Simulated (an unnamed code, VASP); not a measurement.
**Ga: VASP beside the unnamed code**

```xyz
2
Lattice="1.3922 -4.0532 0.0000 1.3922 4.0532 0.0000 -0.1182 0.0000 3.3520" Properties=species:S:1:pos:R:3 pbc="T T T"
Ga    1.3035    2.9912    2.5140
Ga    1.3626   -2.9912    0.8380
```

Alike in both runs: task single point; functional r2SCAN; k mesh 10 × 10 × 8; occupations fermi-dirac, width 0.05 eV; no spin polarisation.

```csv
,VASP,unnamed code
version,VASP 6.6.1,unnamed code
potentials or method,"VASP PAW PBE potentials, release 64 (Ga_d)",unnamed-code PAW
plane-wave cutoff (eV),520,500
valence electrons in the cell,26,26
```

The unnamed code gave:

- gap on the k mesh at the Fermi level (eV): none
- pressure (GPa): -2.5
- traceless stress, the component that is largest in VASP (GPa): 0.63
- rms of the force components (eV/Å): 0.121

Problem. Estimate VASP's values.

Solution. gap on the k mesh at the Fermi level (eV): none; pressure (GPa): -2.5; traceless stress, the component that is largest in VASP (GPa): 0.62; rms of the force components (eV/Å): 0.116.

VASP's potentials were made for PBE, not for r2SCAN. Atom by atom the forces differ by 0.005 eV/Å (rms over components). A gap of «none» marks a metal or a gap that the smearing closes.

How long it took:

|  | VASP | unnamed code |
| --- | --- | --- |
| wall time | not given | 20 s |
| run on | 1 core | 1 thread |
| processor | Intel Xeon 6975P-C (Granite Rapids) | Intel Xeon at 2.3 GHz |
| launch command | `mpirun -np 1 vasp_std > vasp.out` | `dft run input.yaml --threads 1 --pin off --max-ram 3584MiB --backend cpu --events-out ev --progress --plain --runs-dir out` |

Each time is that of a single run on a shared host, so it is rough. A time includes anything else that the run computed. The unnamed code was a development build.
